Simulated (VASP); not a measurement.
# Li3H3S in VASP: single point with LDA

Aim: the single point of Li3H3S with LDA.

All numbers are computed with VASP 6.6.1; they aren't measurements. Logs are shortened: lines on timing, memory, paths and dates and some standing lists are left out, and cuts for length are marked.

**1. The cell of the first run**

The cell holds a slab with vacuum, 7 atoms: a = 2.880 Å, b = 2.880 Å, c = 22.880 Å, α = 90.00°, β = 90.00°, γ = 60.00°.

**2. Single point, LDA**

INCAR reads:

```
SYSTEM = Li3H3S
  PREC = Accurate
  ENCUT = 650
  EDIFF = 1E-6
  ISMEAR = -1
  SIGMA = 0.1
  LREAL = .False.
  LASPH = .True.
  NELM = 120
  ALGO = Normal
  ISIF = 2
  LWAVE = .False.
  LCHARG = .True.
  LDIPOL = .True.
  IDIPOL = 3
  DIPOL = 0.5 0.5 0.486
  GGA = CA
  LELF = .True.
  LVHAR = .True.
  LVACPOTAV = .True.
  NBANDS = 18
  GGA_COMPAT = .False.
  NELMDL = -8
```

KPOINTS reads:

```
regular mesh
0
Gamma
  6 6 1
  0 0 0
```

POSCAR reads:

```
Li3H3S
1.0
    2.8803994732      0.0000000000      0.0000000000
    1.4401997366      2.4944991168      0.0000000000
    0.0000000000      0.0000000000     22.8795908039
Li H S
3 3 1
Direct
    0.0000000000      0.0000000000      0.3256177116
    0.6666666667      0.6666666667      0.4284095990
    0.3333333333      0.3333333333      0.5312014864
    0.3333333333      0.3333333333      0.3770136553
    1.0000000000      1.0000000000      0.4798055427
    0.6666666667      0.6666666667      0.5825974301
    0.6666666667      0.6666666667      0.6743822884
```

Potentials or basis: VASP PAW LDA potentials, release 64 (Li_sv, H, S).

Started as:

```bash
cat potpaw_LDA.64/Li_sv/POTCAR potpaw_LDA.64/H/POTCAR potpaw_LDA.64/S/POTCAR > POTCAR
mpirun -np 1 vasp_std > vasp.out
```

OUTCAR:

```text
SYSTEM = Li3H3S
   PREC = Accurate
   ENCUT = 650
   EDIFF = 1E-6
   ISMEAR = -1
   LREAL = .False.
   LASPH = .True.
   NELM = 120
   ISIF = 2
   GGA = CA
   NELMDL = -8

 ion  position               nearest neighbor table
   1  0.000  0.000  0.326-
   2  0.667  0.667  0.428-
   3  0.333  0.333  0.531-
   4  0.333  0.333  0.377-
   5  0.000  0.000  0.480-
   6  0.667  0.667  0.583-
   7  0.667  0.667  0.674-

  LATTYP: Found a hexagonal cell.
 ALAT       =     2.8803994732
 C/A-ratio  =     7.9432005932

  Lattice vectors:

 A1 = (  -1.4401997366,  -2.4944991168,   0.0000000000)
 A2 = (   2.8803994732,   0.0000000000,   0.0000000000)
 A3 = (   0.0000000000,   0.0000000000,  22.8795908039)

Analysis of symmetry for initial positions (statically):
=====================================================================
 Subroutine PRICEL returns:
 Original cell was already a primitive cell.

 Routine SETGRP: Setting up the symmetry group for a
 hexagonal supercell.

 Subroutine GETGRP returns: Found  6 space group operations
 (whereof  6 operations were pure point group operations)
 out of a pool of 24 trial point group operations.

The static configuration has the point symmetry C_3v.

Analysis of symmetry for dynamics (positions and initial velocities):
=====================================================================
 Subroutine PRICEL returns:
 Original cell was already a primitive cell.

 Routine SETGRP: Setting up the symmetry group for a
 hexagonal supercell.

 Subroutine GETGRP returns: Found  6 space group operations
 (whereof  6 operations were pure point group operations)
 out of a pool of 24 trial point group operations.

The dynamic configuration has the point symmetry C_3v.

 Subroutine INISYM returns: Found  6 space group operations
 (whereof  6 operations are pure point group operations),
 and found     1 'primitive' translations

----------------------------------------------------------------------------------------

                                     Primitive cell

  volume of cell :     164.3934

  direct lattice vectors                    reciprocal lattice vectors
     2.880399473  0.000000000  0.000000000     0.347174067 -0.200441041  0.000000000
     1.440199737  2.494499117  0.000000000     0.000000000  0.400882082  0.000000000
     0.000000000  0.000000000 22.879590804     0.000000000  0.000000000  0.043707075

  length of vectors
     2.880399473  2.880399473 22.879590804     0.400882082  0.400882082  0.043707075

  position of ions in fractional coordinates (direct lattice)
     0.000000000  0.000000000  0.325617712
     0.666666667  0.666666667  0.428409599
     0.333333333  0.333333333  0.531201486
     0.333333333  0.333333333  0.377013655
     0.000000000  0.000000000  0.479805543
     0.666666667  0.666666667  0.582597430
     0.666666667  0.666666667  0.674382288

  ion indices of the primitive-cell ions
   primitive index   ion index
                 1           1
                 2           2
                 3           3
                 4           4
                 5           5
                 6           6
                 7           7

----------------------------------------------------------------------------------------

 KPOINTS: regular mesh

Automatic generation of k-mesh.
 Grid dimensions read from file:
 generate k-points for:    6    6    1

 Generating k-lattice:

  Cartesian coordinates                     Fractional coordinates (reciprocal lattice)
     0.057862345 -0.033406840  0.000000000     0.166666667  0.000000000  0.000000000
     0.000000000  0.066813680  0.000000000     0.000000000  0.166666667  0.000000000
     0.000000000  0.000000000  0.043707075     0.000000000  0.000000000  1.000000000

  Length of vectors
     0.066813680  0.066813680  0.043707075

  Shift w.r.t. Gamma in fractional coordinates (k-lattice)
     0.000000000  0.000000000  0.000000000

 Subroutine IBZKPT returns following result:
 ===========================================

 Found      7 irreducible k-points:

 Following reciprocal coordinates:
            Coordinates               Weight
  0.000000  0.000000  0.000000      1.000000
  0.166667 -0.000000  0.000000      6.000000
  0.333333  0.000000  0.000000      6.000000
  0.500000 -0.000000  0.000000      3.000000
  0.333333  0.166667  0.000000      6.000000
  0.500000  0.166667  0.000000     12.000000
 -0.333333  0.333333  0.000000      2.000000
   k-points           NKPTS =      7   k-points in BZ     NKDIM =      7   number of bands    NBANDS=     18
   number of dos      NEDOS =    301   number of ions     NIONS =      7
   total plane-waves  NPLWV = 110592
   dimension x,y,z NGX =    24 NGY =   24 NGZ =  192
   dimension x,y,z NGXF=    48 NGYF=   48 NGZF=  384
   ions per type =               3   3   1
   NGX,Y,Z   is equivalent  to a cutoff of  13.85, 13.85, 13.95 a.u.
   NGXF,Y,Z  is equivalent  to a cutoff of  27.70, 27.70, 27.90 a.u.
 SYSTEM =  Li3H3S
   PREC   = accura    normal or accurate (medium, high low for compatibility)
   ISTART =      0    job   : 0-new  1-cont  2-samecut
   ICHARG =      2    charge: 1-file 2-atom 10-const
   ISPIN  =      1    spin polarized calculation?
   LNONCOLLINEAR =      F non collinear calculations
   LSORBIT =      F    spin-orbit coupling
   LASPH  =      T    aspherical Exc in radial PAW
   ENCUT  =  650.0 eV  47.77 Ry    6.91 a.u.   5.99  5.99 47.56*2*pi/ulx,y,z
   NELM   =    120;   NELMIN=  2; NELMDL= -8     # of ELM steps
   EDIFF  = 0.1E-05   stopping-criterion for ELM
   LREAL  =      F    real-space projection
   EDIFFG = 0.1E-04   stopping-criterion for IOM
   NSW    =      0    number of steps for IOM
   IBRION =     -1    ionic relax: 0-MD 1-quasi-New 2-CG
   NFREE  =      0    steps in history (QN), initial steepest desc. (CG)
   ISIF   =      2    stress and relaxation
   ISYM   =      2    0-nonsym 1-usesym 2-fastsym
   POTIM  = 0.5000    time-step for ionic-motion
   TEBEG  =    0.0;   TEEND  =   0.0 temperature during run
   PSTRESS=    0.0 pullay stress
   NELECT =      18.0000    total number of electrons
   NUPDOWN=      -1.0000    fix difference up-down
   EMIN   =  10.00;   EMAX   =-10.00  energy-range for DOS
   EFERMI =   0.00;   METHOD = LEGACY
   ISMEAR =    -1;   SIGMA  =   0.10  broadening in eV -4-tet -1-fermi 0-gaus
   EFERMI_NEDOS =   21; number of points for ismear=-14 and -15
   IALGO  =     38    algorithm
   IMIX   =      4    mixing-type and parameters
     AMIX     =   0.40;   BMIX     =  1.00
     AMIX_MAG =   1.60;   BMIX_MAG =  1.00
  volume/ion in A,a.u.               =      23.48       158.48
  Fermi-wavevector in a.u.,A,eV,Ry     =   0.783197  1.480027  8.345775  0.613397
  Thomas-Fermi vector in A             =   1.887076
   LORBIT       =      0    0 simple, 1 ext, 2 COOP (PROOUT), +10 PAW based schemes
   GGA     = CA    functional components
   LHFCALC =     F    Hartree Fock is set to
   AEXX    =    0.0000 exact exchange contribution
   IVDW    =     0    specifies the selected vdW correction
   LEPSILON=     F    determine dielectric tensor
   LRPA    =     F    only Hartree local field effects (RPA)
 non-spin polarized calculation
  energy-cutoff  :      650.00
  volume of cell :      164.39
 maximum number of plane-waves:      6246
   NGX = 11   NGY = 11   NGZ = 95

 dipolmoment           0.000000      0.000000     -0.017682 electrons x Angstroem

 number of electron      17.9999990 magnetization

 dipolmoment           0.000000      0.000000      0.070765 electrons x Angstroem

 Free energy of the ion-electron system (eV)
  ---------------------------------------------------
  ext. energy  EPLUGINS =         0.00000000
  ---------------------------------------------------
  free energy    TOTEN  =       -21.11686912 eV

  energy without entropy =      -21.04477329  energy(sigma->0) =      -21.08082120

 E-fermi :  -1.5450     XC(G=0):  -4.7922

 val. band max:       -1.7282516190   @ k =   0.3333   0.0000   0.0000
 cond. band min:      -1.4531494260   @ k =   0.1667  -0.0000   0.0000
 fundamental gap:      0.2751021930
 Fermi energy:        -1.5450141740

 k-point     1 :       0.0000    0.0000    0.0000
  band No.  band energies     occupation
      1     -48.0224      2.00000
      2     -47.1689      2.00000
      3     -46.3025      2.00000
      4     -15.8106      2.00000
      5      -8.8447      2.00000
      6      -7.6301      2.00000
[... 10 lines left out ...]
     17       7.0570      0.00000
     18       7.4580      0.00000

 k-point     2 :       0.1667   -0.0000    0.0000
  band No.  band energies     occupation
      1     -48.0157      2.00000
      2     -47.1618      2.00000
      3     -46.2955      2.00000
      4     -15.3181      2.00000
      5      -8.4067      2.00000
      6      -7.1725      2.00000
[... 10 lines left out ...]
     17       6.2784      0.00000
     18       7.3537      0.00000

 k-point     3 :       0.3333    0.0000    0.0000
  band No.  band energies     occupation
      1     -48.0022      2.00000
      2     -47.1475      2.00000
      3     -46.2813      2.00000
      4     -14.0156      2.00000
      5      -7.1918      2.00000
      6      -5.9522      2.00000
[... 10 lines left out ...]
     17       6.0209      0.00000
     18       6.2426      0.00000

 k-point     4 :       0.5000   -0.0000    0.0000
  band No.  band energies     occupation
      1     -47.9954      2.00000
      2     -47.1403      2.00000
      3     -46.2742      2.00000
      4     -13.0078      2.00000
      5      -6.9514      2.00000
      6      -6.1306      2.00000
[... 10 lines left out ...]
     17       6.3226      0.00000
     18       6.5681      0.00000

 k-point     5 :       0.3333    0.1667    0.0000
  band No.  band energies     occupation
      1     -48.0056      2.00000
      2     -47.1511      2.00000
      3     -46.2848      2.00000
      4     -14.4083      2.00000
      5      -7.5631      2.00000
      6      -6.3166      2.00000
[... 10 lines left out ...]
     17       5.8264      0.00000
     18       6.2051      0.00000

 k-point     6 :       0.5000    0.1667    0.0000
  band No.  band energies     occupation
      1     -47.9955      2.00000
      2     -47.1404      2.00000
      3     -46.2742      2.00000
      4     -13.0876      2.00000
      5      -6.1698      2.00000
      6      -6.0945      2.00000
[... 10 lines left out ...]
     17       5.6367      0.00000
     18       6.2788      0.00000

 k-point     7 :      -0.3333    0.3333    0.0000
  band No.  band energies     occupation
      1     -47.9921      2.00000
      2     -47.1368      2.00000
      3     -46.2707      2.00000
      4     -12.5250      2.00000
      5      -5.3666      2.00000
      6      -5.3624      2.00000
[... 10 lines left out ...]
     17       4.8398      0.00000
     18       5.6906      0.00000

------------------------ aborting loop because EDIFF is reached ----------------------------------------

  FORCE on cell =-STRESS in cart. coord.  units (eV):
  Direction    XX          YY          ZZ          XY          YZ          ZX
  --------------------------------------------------------------------------------------
  -------------------------------------------------------------------------------------
  Total       -4.0767903     -4.0767903     -2.3022963     -0.0000000      0.0000000      0.0000000
  in kB      -39.7323841    -39.7323841    -22.4381713     -0.0000000      0.0000000      0.0000000
  external PRESSURE =     -33.9676465 kB  Pullay stress =       0.0000000 kB

 VOLUME and BASIS-vectors are now :
 -----------------------------------------------------------------------------
  energy-cutoff  :      650.00
  volume of cell :      164.39
      direct lattice vectors                 reciprocal lattice vectors
     2.880399473  0.000000000  0.000000000     0.347174067 -0.200441041  0.000000000
     1.440199737  2.494499117  0.000000000     0.000000000  0.400882082  0.000000000
     0.000000000  0.000000000 22.879590804     0.000000000  0.000000000  0.043707075

 POSITION                                       TOTAL-FORCE (eV/Angst)
 -----------------------------------------------------------------------------------
      0.00000      0.00000      7.45000        -0.000000     -0.000000      0.377345
      2.88040      1.66300      9.80184         0.000000      0.000000      0.394309
      1.44020      0.83150     12.15367         0.000000     -0.000000      0.261275
      1.44020      0.83150      8.62592        -0.000000     -0.000000     -0.457134
      0.00000      0.00000     10.97775        -0.000000     -0.000000     -0.365540
      2.88040      1.66300     13.32959        -0.000000     -0.000000      0.417599
      2.88040      1.66300     15.42959         0.000000      0.000000     -0.627853
 -----------------------------------------------------------------------------------
    total drift:                               -0.000000     -0.000000     -0.000367

  FREE ENERGIE OF THE ION-ELECTRON SYSTEM (eV)
  ---------------------------------------------------
  free  energy   TOTEN  =       -21.1168691206 eV

  energy  without entropy=      -21.0447732890  energy(sigma->0) =      -21.08082120

 vacuum level on the upper side and lower side of the slab         4.386         2.605
```

Run time: 74 s. Hardware: 1 thread of Intel Xeon (Emerald Rapids), shared host; peak memory 0.26 GiB.

What came out:

- Free energy: -21.1169 eV
- Largest force: 0.628 eV/Å
- Band gap on the k mesh: zero (bands 9 and 10 overlap by 0.03 eV)

Forces in eV/Å, atoms in the order of the input:
```
Li   0.000  0.000  0.377
Li   0.000  0.000  0.394
Li   0.000  0.000  0.261
H    0.000  0.000 -0.457
H    0.000  0.000 -0.366
H    0.000  0.000  0.418
S    0.000  0.000 -0.628
```

Caveat: the k points lie up to 0.42 Å⁻¹ apart.

The gap in the log of VASP goes by the Fermi energy; the results here count the filled bands.